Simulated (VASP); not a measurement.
Crystal: Ni.

```
Ni
1.0
     0.00000    1.73757    1.73757
     1.73757    0.00000    1.73757
     1.73757    1.73757    0.00000
Ni
1
Direct
  0.00000 0.00000 0.00000
```

- Program: VASP 6.6.1
- Task: relaxation of cell and atoms
- Functional: PBE
- Potentials or basis: VASP PAW PBE potentials, release 64 (Ni)
- Cutoff: 600 eV
- k mesh: 19 × 19 × 19
- Occupations: methfessel-paxton, width 0.1 eV
- Spin: no spin polarisation

At the start: pressure 6.5 GPa; volume 10.49 Å³/atom.

Task: Where does the relaxation end?

Result: Over 3 steps the energy falls by 6.4 meV/atom and the volume is 10.81 Å³/atom (+3.1 %); space group Fm-3m (No. 225, to 0.05 Å).

Step by step:
| step | energy change (eV) | largest force (eV/Å) | pressure (GPa) | volume (Å³) |
| --- | --- | --- | --- | --- |
| 1 | 0.0000 | 0.0000 | 6.54 | 10.49 |
| 2 | 0.0000 | 0.0000 | -5.76 | 11.16 |
| 3 | -0.0064 | 0.0000 | -0.01 | 10.81 |

Final structure:
```
CELL_PARAMETERS angstrom
0.00000 1.75522 1.75522
1.75522 0.00000 1.75522
1.75522 1.75522 0.00000
ATOMIC_POSITIONS crystal
Ni 0.00000 0.00000 0.00000
```

Caveat: the run has no spin polarisation.

Cost: the PBE cell relaxation behind this took 51 s of wall time on one MPI rank of Intel Xeon Platinum 8488C (Sapphire Rapids). The command was `mpirun -np 1 vasp_std > vasp.out`. The host was shared with other jobs, which can slow a run.
